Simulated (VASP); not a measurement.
# Zn2O (Fd-3m) in VASP: a series of runs

Runs on Zn2O. Level: PBE. Tasks: single point, relaxation of cell and atoms.

All numbers are computed with VASP 6.6.1; they aren't measurements. Logs are shortened: lines on timing, memory, paths and dates and some standing lists are left out, and cuts for length are marked.

## Step 1: The cell of the first run

The structure is cubic, space group Fd-3m (No. 227). The conventional cell has a = 6.820 Å, b = 6.820 Å, c = 6.820 Å, α = 90.00°, β = 90.00°, γ = 90.00°. Zn (site symmetry -3m) has 6 Zn at 2.41 Å and 6 O at 2.83 Å within 3.2 Å. O (site symmetry -43m) has 12 Zn at 2.83 Å and 4 O at 2.95 Å within 3.7 Å.

## Step 2: Single point, PBE

INCAR reads:

```
SYSTEM = Zn2O
ALGO     = Normal         ! electronic algorithm
EDIFF    = 1E-6           ! SCF threshold, eV
ENCUT    = 520            ! plane-wave cutoff, eV
GGA      = PE             ! functional
ISIF     = 2              ! what is computed and relaxed
ISMEAR   = 0              ! smearing method
LASPH    = .True.         ! aspherical terms in the spheres
LCHARG   = .False.        ! write CHGCAR
LREAL    = .False.        ! projectors in reciprocal space
LWAVE    = .False.        ! write WAVECAR
NBANDS   = 39             ! bands
NELM     = 80             ! most SCF steps
PREC     = Accurate       ! precision mode
SIGMA    = 0.1            ! smearing width, eV
```

KPOINTS reads:

```
k-points
0
Gamma
  4 4 4
  0 0 0
```

POSCAR reads:

```
Zn2O
1.0
    0.0000000000      3.4098755631      3.4098755631
    3.4098755631      0.0000000000      3.4098755631
    3.4098755631      3.4098755631      0.0000000000
Zn O
4 2
Direct
    0.6250000000      0.6250000000      0.6250000000
    0.1250000000      0.6250000000      0.6250000000
    0.6250000000      0.6250000000      0.1250000000
    0.6250000000      0.1250000000      0.6250000000
    0.0000000000      0.0000000000      0.0000000000
    0.2500000000      0.2500000000      0.2500000000
```

Potentials or basis: VASP PAW PBE potentials, release 64 (Zn, O).

Started as:

```
$ cat potpaw_PBE.64/Zn/POTCAR potpaw_PBE.64/O/POTCAR > POTCAR
$ mpirun -np 1 vasp_std > vasp.out
```

OUTCAR:

```text
SYSTEM = Zn2O
   EDIFF = 1E-6
   ENCUT = 520
   GGA = PE
   ISIF = 2
   ISMEAR = 0
   LASPH = .True.
   LREAL = .False.
   NELM = 80
   PREC = Accurate

 ion  position               nearest neighbor table
   1  0.625  0.625  0.625-   2 2.41   3 2.41   4 2.41   3 2.41   4 2.41   2 2.41
   2  0.125  0.625  0.625-   1 2.41   3 2.41   4 2.41   1 2.41   3 2.41   4 2.41
   3  0.625  0.625  0.125-   1 2.41   1 2.41   2 2.41   4 2.41   4 2.41   2 2.41
   4  0.625  0.125  0.625-   1 2.41   3 2.41   1 2.41   2 2.41   3 2.41   2 2.41
   5  0.000  0.000  0.000-
   6  0.250  0.250  0.250-

  LATTYP: Found a face centered cubic cell.
 ALAT       =     6.8197511262

  Lattice vectors:

 A1 = (   0.0000000000,   3.4098755631,   3.4098755631)
 A2 = (   3.4098755631,   0.0000000000,   3.4098755631)
 A3 = (   3.4098755631,   3.4098755631,   0.0000000000)

Analysis of symmetry for initial positions (statically):
=====================================================================
 Subroutine PRICEL returns:
 Original cell was already a primitive cell.

 Routine SETGRP: Setting up the symmetry group for a
 face centered cubic supercell.

 Subroutine GETGRP returns: Found 48 space group operations
 (whereof 24 operations were pure point group operations)
 out of a pool of 48 trial point group operations.

The static configuration has the point symmetry T_d .
 The point group associated with its full space group is O_h .

Analysis of symmetry for dynamics (positions and initial velocities):
=====================================================================
 Subroutine PRICEL returns:
 Original cell was already a primitive cell.

 Routine SETGRP: Setting up the symmetry group for a
 face centered cubic supercell.

 Subroutine GETGRP returns: Found 48 space group operations
 (whereof 24 operations were pure point group operations)
 out of a pool of 48 trial point group operations.

The dynamic configuration has the point symmetry T_d .
 The point group associated with its full space group is O_h .

 Subroutine INISYM returns: Found 48 space group operations
 (whereof 24 operations are pure point group operations),
 and found     1 'primitive' translations

----------------------------------------------------------------------------------------

                                     Primitive cell

[... 81 lines left out ...]
   EDIFF  = 0.1E-05   stopping-criterion for ELM
   LREAL  =      F    real-space projection
   EDIFFG = 0.1E-04   stopping-criterion for IOM
   NSW    =      0    number of steps for IOM
   IBRION =     -1    ionic relax: 0-MD 1-quasi-New 2-CG
   NFREE  =      0    steps in history (QN), initial steepest desc. (CG)
   ISIF   =      2    stress and relaxation
   ISYM   =      2    0-nonsym 1-usesym 2-fastsym
   POTIM  = 0.5000    time-step for ionic-motion
   TEBEG  =    0.0;   TEEND  =   0.0 temperature during run
   PSTRESS=    0.0 pullay stress
   NELECT =      60.0000    total number of electrons
   NUPDOWN=      -1.0000    fix difference up-down
   EMIN   =  10.00;   EMAX   =-10.00  energy-range for DOS
   EFERMI =   0.00;   METHOD = LEGACY
   ISMEAR =     0;   SIGMA  =   0.10  broadening in eV -4-tet -1-fermi 0-gaus
   EFERMI_NEDOS =   21; number of points for ismear=-14 and -15
   IALGO  =     38    algorithm
   IMIX   =      4    mixing-type and parameters
     AMIX     =   0.40;   BMIX     =  1.00
     AMIX_MAG =   1.60;   BMIX_MAG =  1.00
  volume/ion in A,a.u.               =      13.22        89.18
  Fermi-wavevector in a.u.,A,eV,Ry     =   1.491798  2.819090 30.279243  2.225462
  Thomas-Fermi vector in A             =   2.604407
   LORBIT       =      0    0 simple, 1 ext, 2 COOP (PROOUT), +10 PAW based schemes
   GGA     = PE    functional components
   LHFCALC =     F    Hartree Fock is set to
   AEXX    =    0.0000 exact exchange contribution
   IVDW    =     0    specifies the selected vdW correction
   LEPSILON=     F    determine dielectric tensor
   LRPA    =     F    only Hartree local field effects (RPA)
 non-spin polarized calculation
 Gauss-broadening in eV      SIGMA  =   0.10
  energy-cutoff  :      520.00
  volume of cell :       79.29
 maximum number of plane-waves:      2148
   NGX = 17   NGY = 17   NGZ = 17

 number of electron      60.0000072 magnetization

 Free energy of the ion-electron system (eV)
  ---------------------------------------------------
  ext. energy  EPLUGINS =         0.00000000
  ---------------------------------------------------
  free energy    TOTEN  =       -12.92861199 eV

  energy without entropy =      -12.92861199  energy(sigma->0) =      -12.92861199

 E-fermi :   2.0871     XC(G=0): -11.2724

 val. band max:        1.6198909524   @ k =  -0.2500   0.5000   0.2500
 cond. band min:       2.6214530936   @ k =  -0.2500   0.2500   0.0000
 fundamental gap:      1.0015621411
 Fermi energy:         2.0870801899

 k-point     1 :       0.0000    0.0000    0.0000
  band No.  band energies     occupation
      1     -14.5028      2.00000
      2     -13.5633      2.00000
      3      -8.2565      2.00000
      4      -6.7231      2.00000
      5      -6.7231      2.00000
      6      -6.7231      2.00000
[... 325 lines left out ...]
     38      10.8885      0.00000
     39      12.8781      0.00000

------------------------ aborting loop because EDIFF is reached ----------------------------------------

  FORCE on cell =-STRESS in cart. coord.  units (eV):
  Direction    XX          YY          ZZ          XY          YZ          ZX
  --------------------------------------------------------------------------------------
  -------------------------------------------------------------------------------------
  Total        0.1947186      0.1947186      0.1947186      0.0000000     -0.0000000     -0.0000000
  in kB        3.9343448      3.9343448      3.9343448      0.0000000     -0.0000000     -0.0000000
  external PRESSURE =       3.9343448 kB  Pullay stress =       0.0000000 kB

 VOLUME and BASIS-vectors are now :
 -----------------------------------------------------------------------------
  energy-cutoff  :      520.00
  volume of cell :       79.29
      direct lattice vectors                 reciprocal lattice vectors
     0.000000000  3.409875563  3.409875563    -0.146632917  0.146632917  0.146632917
     3.409875563  0.000000000  3.409875563     0.146632917 -0.146632917  0.146632917
     3.409875563  3.409875563  0.000000000     0.146632917  0.146632917 -0.146632917

 POSITION                                       TOTAL-FORCE (eV/Angst)
 -----------------------------------------------------------------------------------
      4.26234      4.26234      4.26234         0.000000     -0.000000      0.000000
      4.26234      2.55741      2.55741        -0.000000     -0.000000     -0.000000
      2.55741      2.55741      4.26234        -0.000000     -0.000000      0.000000
      2.55741      4.26234      2.55741        -0.000000     -0.000000     -0.000000
      0.00000      0.00000      0.00000         0.000000      0.000000      0.000000
      1.70494      1.70494      1.70494        -0.000000     -0.000000     -0.000000
 -----------------------------------------------------------------------------------
    total drift:                                0.000000      0.000000      0.000000

  FREE ENERGIE OF THE ION-ELECTRON SYSTEM (eV)
  ---------------------------------------------------
  free  energy   TOTEN  =       -12.9286119903 eV

  energy  without entropy=      -12.9286119903  energy(sigma->0) =      -12.92861199
```

stdout:

```text
POSCAR found type information on POSCAR ZnO
 POSCAR found :  2 types and       6 ions
 scaLAPACK will be used
 LDA part: xc-table for (Slater+PW92), standard interpolation
 POSCAR, INCAR and KPOINTS ok, starting setup
 FFT: planning ... GRIDC
 FFT: planning ... GRID_SOFT
 FFT: planning ... GRID
 WAVECAR not read
 entering main loop
```

Wall time 14 s (1 thread of Intel Xeon 6975P-C (Granite Rapids), shared host); peak memory 0.2 GiB.

What came out:

- Free energy: -12.9286 eV
- Pressure: 0.4 GPa
- Band gap on the k mesh: 1.00 eV (least direct gap 1.08 eV)

## Step 3: Relaxation of cell and atoms, PBE

This run uses another cell than the first one, of 12.00 Å³/atom.

INCAR reads:

```
PREC = Accurate
ENCUT = 600
EDIFF = 1E-6
ISMEAR = 0
SIGMA = 0.1
LREAL = False
LASPH = True
NELM = 60
ALGO = Normal
ISIF = 3
LWAVE = False
LCHARG = False
GGA = PE
IBRION = 2
NSW = 90
EDIFFG = -0.04
```

KPOINTS reads:

```
Automatic mesh
0
Gamma
  4 4 4
```

Edit POSCAR of step 2 so:

```diff
@@ -2,5 +2,5 @@
 1.0
-    0.0000000000      3.4098755631      3.4098755631
-    3.4098755631      0.0000000000      3.4098755631
-    3.4098755631      3.4098755631      0.0000000000
+    0.0000000000      3.3020875333      3.3020875333
+    3.3020875333      0.0000000000      3.3020875333
+    3.3020875333      3.3020875333      0.0000000000
 Zn O
```

Potentials or basis: VASP PAW PBE potentials, release 64 (Zn, O).

Started as:

```
$ cat potpaw_PBE.64/Zn/POTCAR potpaw_PBE.64/O/POTCAR > POTCAR
$ mpirun -np 1 vasp_std > vasp.out
```

Wall time 42 s (1 thread of Intel Xeon 6975P-C (Granite Rapids), shared host); peak memory 0.24 GiB.

Results (log left out):

- Free energy: -12.9226 eV
- Relaxed volume: 13.26 Å³/atom
- Relaxed cell: a = 4.827 Å, b = 4.827 Å, c = 4.827 Å, α = 60.00°, β = 60.00°, γ = 60.00°
- Space group after relaxing (to 0.1 Å): Fd-3m (No. 227)
- Energy gained by relaxing: 43.8 meV/atom
- Ionic steps: 3
- Pressure after relaxing: 0.0 GPa
- Band gap on the k mesh: 1.00 eV (least direct gap 1.07 eV)

Step by step:
| step | energy change (eV) | largest force (eV/Å) | pressure (GPa) | volume (Å³) |
| --- | --- | --- | --- | --- |
| 1 | 0.0000 | 0.0000 | 12.25 | 72.01 |
| 2 | -0.2418 | 0.0000 | -2.65 | 82.00 |
| 3 | -0.2626 | 0.0000 | 0.03 | 79.55 |

Final structure:
```
Zn O
1.0
     0.00000    3.41349    3.41349
     3.41349    0.00000    3.41349
     3.41349    3.41349    0.00000
Zn O
4 2
Direct
  0.62500 0.62500 0.62500
  0.12500 0.62500 0.62500
  0.62500 0.62500 0.12500
  0.62500 0.12500 0.62500
  0.00000 0.00000 0.00000
  0.25000 0.25000 0.25000
```

Levels at points of the mesh, in eV from the valence-band top:
| k point | band 27 | band 28 | band 29 | band 30 | band 31 | band 32 | band 33 | band 34 |
| --- | --- | --- | --- | --- | --- | --- | --- | --- |
| (0.00, 0.00, 0.00) | -1.79 | -1.38 | -1.38 | -1.38 | 3.36 | 3.36 | 3.36 | 3.83 |
| (0.50, 0.00, 0.00) | -1.25 | -1.01 | -1.01 | -0.08 | 1.70 | 2.02 | 2.02 | 4.59 |
| (0.50, 0.50, 0.00) | -0.49 | -0.49 | -0.20 | -0.20 | 2.47 | 2.47 | 2.89 | 2.89 |
